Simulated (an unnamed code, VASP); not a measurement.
EuNbTe4 in VASP and in the unnamed code

Contents of INCAR:

```
SYSTEM = EuNbTe4
ALGO = Normal ; EDIFF = 1E-7
ENCUT = 520 ; GGA = PE
ISIF = 2 ; ISMEAR = 0
ISPIN = 2 ; LASPH = .True.
LCHARG = .False. ; LMAXMIX = 6
LORBIT = 11 ; LREAL = .False.
LWAVE = .False. ; MAGMOM = 7 0 0 0 0 0
NBANDS = 40 ; NELM = 150
PREC = Accurate ; SIGMA = 0.1
```

Contents of KPOINTS:

```
k-points
0
Gamma
  3 3 4
  0 0 0
```

POSCAR

```
EuNbTe4
1.0
    6.4964270500      0.0000000000      0.0000000000
   -3.2482135300      5.6260708600      0.0000000000
    0.0000000000      0.0000000000      5.1266547600
Eu Nb Te
1 1 4
Direct
    0.6666666700      0.3333333300      0.0000000000
    0.0000000000      0.0000000000      0.0000000000
    0.3333333300      0.6666666700      0.0000000000
    0.6647169400      0.8323584700      0.5000000000
    0.1676415300      0.8323584700      0.5000000000
    0.1676415300      0.3352830600      0.5000000000
```

Input for the unnamed code:

```yaml
crystal:
  lattice:
    - [6.49642705, 0.0, 0.0]
    - [-3.24821353, 5.62607086, 0.0]
    - [0.0, 0.0, 5.12665476]
  atoms:
    - { symbol: Eu, position: [0.66666667, 0.33333333, 0.0], spin: 7.0 }
    - { symbol: Nb, position: [0.0, 0.0, 0.0] }
    - { symbol: Te, position: [0.33333333, 0.66666667, 0.0] }
    - { symbol: Te, position: [0.66471694, 0.83235847, 0.5] }
    - { symbol: Te, position: [0.16764153, 0.83235847, 0.5] }
    - { symbol: Te, position: [0.16764153, 0.33528306, 0.5] }
basis:
  ecutwfc: 420
kpoints:
  mp_grid: { grid: [3, 3, 4] }
hamiltonian:
  xc: pbe
scf:
  occupations: { method: gaussian, width: 0.1 }
  lower_state_search: "off"
output:
  forces: true
  stress: true
  eigenvalues: true
  populations: true
magnetization:
  spin_polarized: true
```

Change from the starting cell: species swapped into the LaCuNi4 type (P-6m2, No. 187).

Alike in both runs: task single point; functional PBE; k mesh 3 × 3 × 4; occupations gaussian, width 0.1 eV; collinear spin.

|  | VASP | unnamed code |
| --- | --- | --- |
| version | VASP 6.6.1 | unnamed code |
| potentials or method | VASP PAW PBE potentials, release 64 (Eu, Nb_sv, Te) | scalar-relativistic, plane waves, PAW |
| plane-wave cutoff (eV) | 520 | 420 |
| valence electrons in the cell | 54 | 94 |

|  | VASP | unnamed code | unnamed code less VASP |
| --- | --- | --- | --- |
| gap on the k mesh at the Fermi level (eV) | none | none | - |
| pressure (GPa) | -1.1 | -0.9 | +0.13 |
| traceless stress, the component that is largest in VASP (GPa) | -1.31 | -1.34 | -0.025 |
| rms of the force components (eV/Å) | 0.675 | 0.677 | +0.0028 |
| net moment per atom (μB) | 1.54 | 1.55 | +0.003 |
| size of the moment on the site where the two differ most (μB) | 6.71 | 7.07 | +0.354 |

Site moments also hang on the region over which each program counts them. Atom by atom the forces differ by 0.003 eV/Å (rms over components). A gap of «none» marks a metal or a gap that the smearing closes. The functional is the same, so the differences come from potentials, cutoffs and numerics. VASP's potentials hold 54 valence electrons a cell and the unnamed code's 94, so a difference there can come from the potentials and not from the codes.

The k mesh is coarse, so the values compare programs but aren't converged. Spin-orbit coupling is off throughout.

Cost of the runs:

- unnamed code: 23 s of wall time on 1 thread of an Intel Xeon 6975P-C (Granite Rapids), started by `dft run input.yaml --threads 1 --pin off --max-ram 2560MiB --backend cpu --events-out ev --progress --plain --runs-dir out`.

Each time is that of a single run on a host shared with other jobs, which can slow it. A run may also have computed things that aren't shown. The unnamed code was a development build.
